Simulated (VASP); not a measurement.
# Be2ZnTe5 (I4/mmm) in VASP: single point with PBE

Aim: the single point of Be2ZnTe5 with PBE.

Program: VASP 6.6.1. These are calculated values, not measurements. Logs are shortened: lines on timing, memory, paths and dates and some standing lists are left out, and cuts for length are marked.

### Step 1. The cell of the first run

It takes space group I4/mmm (No. 139, tetragonal). Conventional cell: a = 7.576 Å, b = 7.576 Å, c = 6.584 Å, α = 90.00°, β = 90.00°, γ = 90.00°. Within 4.1 Å of Be (site symmetry mmm) lie 10 Te at 3.14 to 3.79 Å and 2 Be at 3.29 Å and 2 Zn at 3.79 Å. Zn (site symmetry 4/mmm) has 10 Te at 3.14 to 3.29 Å and 4 Be at 3.79 Å within 4.1 Å. Te (site symmetry 2/m) has 4 Be at 3.14 Å and 2 Zn at 3.14 Å and 8 Te at 3.14 to 3.79 Å within 4.1 Å. Within 4.1 Å of Te (site symmetry 4/mmm) lie 8 Te at 3.14 Å and 2 Zn at 3.29 Å and 4 Be at 3.79 Å.

The cell was generated, and may not be a known phase.

### Step 2. Single point, PBE

Contents of INCAR:

```
SYSTEM = Be2ZnTe5
  ALGO = Normal
  EDIFF = 1E-6
  ENCUT = 600
  GGA = PE
  GGA_COMPAT = .False.
  ISIF = 2
  ISMEAR = 0
  LASPH = .True.
  LCHARG = .False.
  LREAL = .False.
  LWAVE = .False.
  NBANDS = 33
  NELM = 120
  PREC = Accurate
  SIGMA = 0.2
```

Contents of KPOINTS:

```
k-points
0
Gamma
  3 3 3
  0 0 0
```

Contents of POSCAR:

```
Be2ZnTe5
1.0
   -3.7878178107      3.7878178107      3.2920844817
    3.7878178107     -3.7878178107      3.2920844817
    3.7878178107      3.7878178107     -3.2920844817
Be Zn Te
2 1 5
Direct
    0.5000000000      0.0000000000      0.5000000000
    0.0000000000      0.5000000000      0.5000000000
    0.0000000000      0.0000000000      0.0000000000
    0.5000000000      0.5000000000      0.5000000000
    0.0000000000      0.0000000000      0.5000000000
    0.5000000000      0.0000000000      0.0000000000
    0.0000000000      0.5000000000      0.0000000000
    0.5000000000      0.5000000000      0.0000000000
```

Potentials or basis: VASP PAW PBE potentials, release 64 (Be, Zn, Te).

Command:

```console
$ cat potpaw_PBE.64/Be/POTCAR potpaw_PBE.64/Zn/POTCAR potpaw_PBE.64/Te/POTCAR > POTCAR
$ mpirun -np 1 vasp_std > vasp.out
```

OUTCAR:

```text
SYSTEM = Be2ZnTe5
   EDIFF = 1E-6
   ENCUT = 600
   GGA = PE
   ISIF = 2
   ISMEAR = 0
   LASPH = .True.
   LREAL = .False.
   NELM = 120
   PREC = Accurate

 ion  position               nearest neighbor table
   1  0.500  0.000  0.500-
   2  0.000  0.500  0.500-
   3  0.000  0.000  0.000-   4 3.14   5 3.14   6 3.14   7 3.14   5 3.14   7 3.14   6 3.14   4 3.14
                             8 3.29   8 3.29
   4  0.500  0.500  0.500-   3 3.14   8 3.14   8 3.14   3 3.14   5 3.29   5 3.29
   5  0.000  0.000  0.500-   3 3.14   8 3.14   3 3.14   8 3.14   4 3.29   4 3.29
   6  0.500  0.000  0.000-   3 3.14   8 3.14   8 3.14   3 3.14   7 3.29   7 3.29
   7  0.000  0.500  0.000-   3 3.14   8 3.14   3 3.14   8 3.14   6 3.29   6 3.29
   8  0.500  0.500  0.000-   4 3.14   5 3.14   6 3.14   7 3.14   4 3.14   6 3.14   7 3.14   5 3.14
                             3 3.29   3 3.29

  LATTYP: Found a body centered tetragonal cell.
 ALAT       =     7.5756356214
 C/A-ratio  =     0.8691242943

  Lattice vectors:

 A1 = (  -3.7878178107,   3.7878178107,   3.2920844817)
 A2 = (   3.7878178107,  -3.7878178107,   3.2920844817)
 A3 = (   3.7878178107,   3.7878178107,  -3.2920844817)

Analysis of symmetry for initial positions (statically):
=====================================================================
 Subroutine PRICEL returns:
 Original cell was already a primitive cell.

 Routine SETGRP: Setting up the symmetry group for a
 body centered tetragonal supercell.

 Subroutine GETGRP returns: Found 16 space group operations
 (whereof 16 operations were pure point group operations)
 out of a pool of 16 trial point group operations.

The static configuration has the point symmetry D_4h.

Analysis of symmetry for dynamics (positions and initial velocities):
=====================================================================
 Subroutine PRICEL returns:
 Original cell was already a primitive cell.

 Routine SETGRP: Setting up the symmetry group for a
 body centered tetragonal supercell.

 Subroutine GETGRP returns: Found 16 space group operations
 (whereof 16 operations were pure point group operations)
 out of a pool of 16 trial point group operations.

The dynamic configuration has the point symmetry D_4h.

 Subroutine INISYM returns: Found 16 space group operations
 (whereof 16 operations are pure point group operations),
 and found     1 'primitive' translations

----------------------------------------------------------------------------------------

                                     Primitive cell

  volume of cell :     188.9336

  direct lattice vectors                    reciprocal lattice vectors
    -3.787817811  3.787817811  3.292084482     0.000000000  0.132002125  0.151879456
     3.787817811 -3.787817811  3.292084482     0.132002125  0.000000000  0.151879456
     3.787817811  3.787817811 -3.292084482     0.132002125  0.132002125  0.000000000

  length of vectors
     6.287523182  6.287523182  6.287523182     0.201226067  0.201226067  0.186679195

  position of ions in fractional coordinates (direct lattice)
     0.500000000  0.000000000  0.500000000
     0.000000000  0.500000000  0.500000000
     0.000000000  0.000000000  0.000000000
     0.500000000  0.500000000  0.500000000
     0.000000000  0.000000000  0.500000000
     0.500000000  1.000000000  0.000000000
     1.000000000  0.500000000  0.000000000
     0.500000000  0.500000000  0.000000000

  ion indices of the primitive-cell ions
   primitive index   ion index
                 1           1
                 2           2
                 3           3
                 4           4
                 5           5
                 6           6
                 7           7
                 8           8

----------------------------------------------------------------------------------------

 KPOINTS: k-points

Automatic generation of k-mesh.
 Grid dimensions read from file:
 generate k-points for:    3    3    3

 Generating k-lattice:

  Cartesian coordinates                     Fractional coordinates (reciprocal lattice)
     0.000000000  0.044000708  0.050626485     0.333333333 -0.000000000  0.000000000
     0.044000708  0.000000000  0.050626485    -0.000000000  0.333333333  0.000000000
     0.044000708  0.044000708  0.000000000     0.000000000  0.000000000  0.333333333

  Length of vectors
     0.067075356  0.067075356  0.062226398

  Shift w.r.t. Gamma in fractional coordinates (k-lattice)
     0.000000000  0.000000000  0.000000000

 Subroutine IBZKPT returns following result:
 ===========================================

 Found      6 irreducible k-points:

 Following reciprocal coordinates:
            Coordinates               Weight
  0.000000  0.000000  0.000000      1.000000
  0.333333  0.000000 -0.000000      8.000000
  0.333333  0.333333 -0.000000      8.000000
 -0.333333  0.333333  0.000000      4.000000
 -0.333333  0.333333  0.333333      4.000000
 -0.333333 -0.333333  0.333333      2.000000
   k-points           NKPTS =      6   k-points in BZ     NKDIM =      6   number of bands    NBANDS=     33
   number of dos      NEDOS =    301   number of ions     NIONS =      8
   total plane-waves  NPLWV = 125000
   dimension x,y,z NGX =    50 NGY =   50 NGZ =   50
   dimension x,y,z NGXF=   100 NGYF=  100 NGZF=  100
   ions per type =               2   1   5
   NGX,Y,Z   is equivalent  to a cutoff of  13.22, 13.22, 13.22 a.u.
   NGXF,Y,Z  is equivalent  to a cutoff of  26.44, 26.44, 26.44 a.u.
 SYSTEM =  Be2ZnTe5
   PREC   = accura    normal or accurate (medium, high low for compatibility)
   ISTART =      0    job   : 0-new  1-cont  2-samecut
   ICHARG =      2    charge: 1-file 2-atom 10-const
   ISPIN  =      1    spin polarized calculation?
   LNONCOLLINEAR =      F non collinear calculations
   LSORBIT =      F    spin-orbit coupling
   LASPH  =      T    aspherical Exc in radial PAW
   ENCUT  =  600.0 eV  44.10 Ry    6.64 a.u.  12.56 12.56 12.56*2*pi/ulx,y,z
   NELM   =    120;   NELMIN=  2; NELMDL= -5     # of ELM steps
   EDIFF  = 0.1E-05   stopping-criterion for ELM
   LREAL  =      F    real-space projection
   EDIFFG = 0.1E-04   stopping-criterion for IOM
   NSW    =      0    number of steps for IOM
   IBRION =     -1    ionic relax: 0-MD 1-quasi-New 2-CG
   NFREE  =      0    steps in history (QN), initial steepest desc. (CG)
   ISIF   =      2    stress and relaxation
   ISYM   =      2    0-nonsym 1-usesym 2-fastsym
   POTIM  = 0.5000    time-step for ionic-motion
   TEBEG  =    0.0;   TEEND  =   0.0 temperature during run
   PSTRESS=    0.0 pullay stress
   NELECT =      46.0000    total number of electrons
   NUPDOWN=      -1.0000    fix difference up-down
   EMIN   =  10.00;   EMAX   =-10.00  energy-range for DOS
   EFERMI =   0.00;   METHOD = LEGACY
   ISMEAR =     0;   SIGMA  =   0.20  broadening in eV -4-tet -1-fermi 0-gaus
   EFERMI_NEDOS =   21; number of points for ismear=-14 and -15
   IALGO  =     38    algorithm
   IMIX   =      4    mixing-type and parameters
     AMIX     =   0.40;   BMIX     =  1.00
     AMIX_MAG =   1.60;   BMIX_MAG =  1.00
  volume/ion in A,a.u.               =      23.62       159.37
  Fermi-wavevector in a.u.,A,eV,Ry     =   1.022251  1.931775 14.218061  1.044998
  Thomas-Fermi vector in A             =   2.155921
   LORBIT       =      0    0 simple, 1 ext, 2 COOP (PROOUT), +10 PAW based schemes
   GGA     = PE    functional components
   LHFCALC =     F    Hartree Fock is set to
   AEXX    =    0.0000 exact exchange contribution
   IVDW    =     0    specifies the selected vdW correction
   LEPSILON=     F    determine dielectric tensor
   LRPA    =     F    only Hartree local field effects (RPA)
 non-spin polarized calculation
 Gauss-broadening in eV      SIGMA  =   0.20
  energy-cutoff  :      600.00
  volume of cell :      188.93
 maximum number of plane-waves:      6316
 NGX is ok and might be reduce to    50

 number of electron      46.0000000 magnetization

 Free energy of the ion-electron system (eV)
  ---------------------------------------------------
  ext. energy  EPLUGINS =         0.00000000
  ---------------------------------------------------
  free energy    TOTEN  =       -19.14759135 eV

  energy without entropy =      -19.02251686  energy(sigma->0) =      -19.08505411

 E-fermi :   6.6087     XC(G=0):  -9.9296

 val. band max:        6.5616247772   @ k =  -0.3333   0.3333   0.0000
 cond. band min:       6.6946025246   @ k =   0.3333   0.0000  -0.0000
 fundamental gap:      0.1329777474
 Fermi energy:         6.6087496017

 k-point     1 :       0.0000    0.0000    0.0000
  band No.  band energies     occupation
      1      -7.0618      2.00000
      2      -4.6419      2.00000
      3      -3.7019      2.00000
      4      -3.7019      2.00000
      5      -3.2448      2.00000
      6      -0.0516      2.00000
[... 25 lines left out ...]
     32      11.1200      0.00000
     33      11.7969      0.00000

 k-point     2 :       0.3333    0.0000   -0.0000
  band No.  band energies     occupation
      1      -6.5725      2.00000
      2      -4.7887      2.00000
      3      -4.5922      2.00000
      4      -4.1586      2.00000
      5      -3.4106      2.00000
      6      -0.1899      2.00000
[... 25 lines left out ...]
     32      11.1007      0.00000
     33      11.3836      0.00000

 k-point     3 :       0.3333    0.3333   -0.0000
  band No.  band energies     occupation
      1      -6.1593      2.00000
      2      -5.2399      2.00000
      3      -4.9907      2.00000
      4      -4.0777      2.00000
      5      -3.3797      2.00000
      6      -0.1498      2.00000
[... 25 lines left out ...]
     32      10.2897      0.00000
     33      10.7716      0.00000

 k-point     4 :      -0.3333    0.3333    0.0000
  band No.  band energies     occupation
      1      -6.6684      2.00000
      2      -5.2430      2.00000
      3      -3.8275      2.00000
      4      -3.7798      2.00000
      5      -3.6264      2.00000
      6      -0.1399      2.00000
[... 25 lines left out ...]
     32      10.8009      0.00000
     33      11.5900      0.00000

 k-point     5 :      -0.3333    0.3333    0.3333
  band No.  band energies     occupation
      1      -6.2534      2.00000
      2      -5.3034      2.00000
      3      -4.4720      2.00000
      4      -4.3849      2.00000
      5      -3.2009      2.00000
      6      -0.1582      2.00000
[... 25 lines left out ...]
     32      10.3012      0.00000
     33      10.9933      0.00000

 k-point     6 :      -0.3333   -0.3333    0.3333
  band No.  band energies     occupation
      1      -5.9641      2.00000
      2      -5.1597      2.00000
      3      -5.1597      2.00000
      4      -4.1676      2.00000
      5      -3.5584      2.00000
      6      -0.1388      2.00000
[... 25 lines left out ...]
     32       9.4756      0.00000
     33       9.7496      0.00000

------------------------ aborting loop because EDIFF is reached ----------------------------------------

  FORCE on cell =-STRESS in cart. coord.  units (eV):
  Direction    XX          YY          ZZ          XY          YZ          ZX
  --------------------------------------------------------------------------------------
  -------------------------------------------------------------------------------------
  Total        0.0001692      0.0001692     -0.1354168      0.0000000     -0.0000000      0.0000000
  in kB        0.0014348      0.0014348     -1.1483489      0.0000000     -0.0000000      0.0000000
  external PRESSURE =      -0.3818264 kB  Pullay stress =       0.0000000 kB

 VOLUME and BASIS-vectors are now :
 -----------------------------------------------------------------------------
  energy-cutoff  :      600.00
  volume of cell :      188.93
      direct lattice vectors                 reciprocal lattice vectors
    -3.787817811  3.787817811  3.292084482     0.000000000  0.132002125  0.151879456
     3.787817811 -3.787817811  3.292084482     0.132002125  0.000000000  0.151879456
     3.787817811  3.787817811 -3.292084482     0.132002125  0.132002125  0.000000000

 POSITION                                       TOTAL-FORCE (eV/Angst)
 -----------------------------------------------------------------------------------
      0.00000      3.78782      0.00000        -0.000000      0.000000      0.000000
      3.78782      0.00000      0.00000        -0.000000      0.000000     -0.000000
      0.00000      0.00000      0.00000        -0.000000      0.000000      0.000000
      1.89391      1.89391      1.64604         0.000000      0.000000     -0.000000
      1.89391      1.89391     -1.64604         0.000000      0.000000     -0.000000
     -1.89391      1.89391      1.64604        -0.000000     -0.000000      0.000000
      1.89391     -1.89391      1.64604        -0.000000     -0.000000      0.000000
      0.00000      0.00000      3.29208         0.000000     -0.000000      0.000000
 -----------------------------------------------------------------------------------
    total drift:                               -0.000000     -0.000000      0.000000

  FREE ENERGIE OF THE ION-ELECTRON SYSTEM (eV)
  ---------------------------------------------------
  free  energy   TOTEN  =       -19.1475913513 eV

  energy  without entropy=      -19.0225168614  energy(sigma->0) =      -19.08505411
```

It took 45 s on 1 thread of Intel Xeon (Emerald Rapids), shared host; peak memory 0.36 GiB.

What came out:

```
Free energy            : -19.1476 eV
Pressure               : 0.0 GPa
Band gap on the k mesh : zero (bands 23 and 24 overlap by 0.74 eV)
```

Levels at points of the mesh, in eV from the Fermi level:
```csv
k point,band 21,band 22,band 23,band 24,band 25,band 26
"(0.00, 0.00, 0.00)",-1.35,0.33,0.51,0.90,2.31,2.65
```

Caveat: the k points lie up to 0.42 Å⁻¹ apart, too coarse for converged energies and pressures of a metal; semilocal functionals underestimate gaps, and a narrow one can read as zero; spin-orbit coupling is left out, which moves the levels of the heavy elements.

The gap in the log of VASP goes by the Fermi energy; the results here count the filled bands.